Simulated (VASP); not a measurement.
The system is ScSF.

```xyz
3
Lattice="3.7365 0.0000 0.0000 -1.8682 3.2359 0.0000 0.0000 0.0000 4.3228" Properties=species:S:1:pos:R:3 pbc="T T T"
Sc    1.8683    1.0786    3.7751
S     0.0000    2.1573    2.2361
F     0.0000    0.0000    0.0000
```

* Program: VASP 6.6.1
* Task: relaxation of cell and atoms
* Functional: PBE
* Dispersion: D3(BJ)
* Potentials or basis: VASP PAW PBE potentials, release 64 (Sc_sv, S, F)
* Cutoff: 600 eV
* k mesh: 6 × 6 × 4
* Occupations: gaussian, width 0.1 eV
* Spin: no spin polarisation

At the start: pressure -8.6 GPa; volume 17.42 Å³/atom.

Task: Where does the relaxation end?

Result: Over 42 steps the energy falls by 105.4 meV/atom and the volume is 14.21 Å³/atom (-18.5 %); space group P3m1 (No. 156, to 0.1 Å) before, P-6m2 (No. 187, to 0.1 Å).

The path:
| step | energy change (eV) | largest force (eV/Å) | pressure (GPa) | volume (Å³) |
| --- | --- | --- | --- | --- |
| 1 | 0.0000 | 0.6190 | -8.59 | 52.27 |
| 3 | -0.1438 | 0.3680 | -0.20 | 47.77 |
| 5 | -0.1602 | 0.0941 | -0.09 | 46.94 |
| 7 | -0.1610 | 0.0639 | -0.13 | 46.87 |
| 9 | -0.1624 | 0.0646 | -0.16 | 46.56 |
| 11 | -0.1654 | 0.0636 | 0.01 | 46.20 |
| 13 | -0.1851 | 0.1543 | 1.06 | 44.74 |
| 15 | -0.1346 | 0.4128 | 12.54 | 38.81 |
| 17 | -0.2219 | 0.5656 | 7.37 | 40.64 |
| 19 | -0.2264 | 0.5705 | 6.38 | 41.10 |
| 21 | -0.2268 | 0.5675 | 6.47 | 41.05 |
| 23 | -0.2276 | 0.5515 | 6.89 | 40.79 |
| 25 | -0.2302 | 0.5438 | 6.72 | 40.83 |
| 27 | -0.2412 | 0.5110 | 5.95 | 40.99 |
| 29 | -0.2733 | 0.3897 | 3.15 | 41.64 |
| 31 | -0.2918 | 0.3267 | -0.14 | 42.53 |
| 33 | -0.3112 | 0.1592 | -0.31 | 42.73 |
| 35 | -0.3130 | 0.0902 | -0.33 | 42.81 |
| 37 | -0.3149 | 0.0599 | 0.24 | 42.58 |
| 39 | -0.3152 | 0.0525 | 0.50 | 42.46 |
| 41 | -0.3159 | 0.0501 | -0.06 | 42.62 |
| 42 | -0.3161 | 0.0324 | -0.05 | 42.62 |

Final structure:
```xyz
3
Lattice="3.6914 0.0000 0.0000 -1.8457 3.1969 0.0000 0.0000 0.0000 3.6116" Properties=species:S:1:pos:R:3 pbc="T T T"
Sc    1.8457    1.0656    3.4709
S     0.0000    2.1313    1.6800
F     0.0000    0.0000    3.4829
```

Caveat: the volume moved by over 15 % at a fixed basis, so the end points are rough.

Timing: the PBE+D3(BJ) cell relaxation behind this (3 atoms in its input) took 5.2 min (wall time) on one MPI rank of Intel Xeon 6975P-C (Granite Rapids). Command: `mpirun -np 1 vasp_std > vasp.out`. The host was shared with other jobs.
